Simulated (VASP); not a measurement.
Input of a VASP 6.6.1 run:

POSCAR

```
SnSe2
1.0
    3.8163046813      0.0000000000      0.0000000000
   -1.9081523407      3.3050168026      0.0000000000
    0.0000000000      0.0000000000     30.5319178408
Sn Se
1 2
Direct
    0.3333333333      0.6666666667      0.2947734907
    0.6666666667      0.3333333333      0.3504649269
    0.6666666667      0.3333333333      0.2390820545
```

The input INCAR.step1:

```
SYSTEM = SnSe2
PREC     = Accurate       ! precision mode
ENCUT    = 520            ! plane-wave cutoff, eV
EDIFF    = 1E-5           ! SCF threshold, eV
ISMEAR   = -1             ! smearing method
SIGMA    = 0.02           ! smearing width, eV
LREAL    = .FALSE.        ! projectors in reciprocal space
LASPH    = .TRUE.         ! aspherical terms in the spheres
NELM     = 60             ! most SCF steps
ALGO     = Normal         ! electronic algorithm
ISIF     = 2              ! what is computed and relaxed
LWAVE    = .TRUE.         ! write WAVECAR
LDIPOL   = .TRUE.       
IDIPOL   = 3            
DIPOL    = 0.5 0.5 0.295
NBANDS   = 20             ! bands
GGA      = PE             ! functional
```

Contents of INCAR.step2:

```
SYSTEM = SnSe2
PREC     = Accurate       ! precision mode
ENCUT    = 520            ! plane-wave cutoff, eV
EDIFF    = 1E-6           ! SCF threshold, eV
ISMEAR   = -1             ! smearing method
SIGMA    = 0.02           ! smearing width, eV
LREAL    = .FALSE.        ! projectors in reciprocal space
LASPH    = .TRUE.         ! aspherical terms in the spheres
NELM     = 60             ! most SCF steps
ALGO     = Normal         ! electronic algorithm
ISIF     = 2              ! what is computed and relaxed
LWAVE    = .FALSE.        ! write WAVECAR
LCHARG   = .TRUE.         ! write CHGCAR
LDIPOL   = .TRUE.       
IDIPOL   = 3            
DIPOL    = 0.5 0.5 0.295
GGA      = PE             ! functional
LHFCALC  = .TRUE.         ! exact exchange
HFSCREEN = 0.2079         ! screening, 1/A
PRECFOCK = Normal       
LELF     = .TRUE.         ! ELF
LVHAR    = .TRUE.       
LVACPOTAV= .TRUE.       
NBANDS   = 20             ! bands
ISTART   = 1
```

File KPOINTS:

```
Automatic mesh
0
G
  6 6 1
  0 0 0
```

Potentials or basis: VASP PAW PBE potentials, release 64 (Sn_d, Se).

Run with:

```bash
$ cat potpaw_PBE.64/Sn_d/POTCAR potpaw_PBE.64/Se/POTCAR > POTCAR
$ cp INCAR.step1 INCAR
$ mpirun -np 1 vasp_std > vasp.out
$ cp INCAR.step2 INCAR
$ mpirun -np 1 vasp_std > vasp.out
```

**Question.** Predict the band gap on the k mesh.

**Answer.** 0.67 eV (least direct gap 1.04 eV).

**Question.** Estimate the largest force.

**Answer.** 0.211 eV/Å.

Forces in eV/Å, atoms in the order of the input:
```
Sn   0.000  0.000  0.000
Se   0.000  0.000 -0.211
Se   0.000  0.000  0.211
```

Caveat: the cell differs from its parent crystal (strain +1.5%); the PAW data sets were made with another functional, which shifts forces and pressure a little; spin-orbit coupling is left out, which moves the levels of the heavy elements.
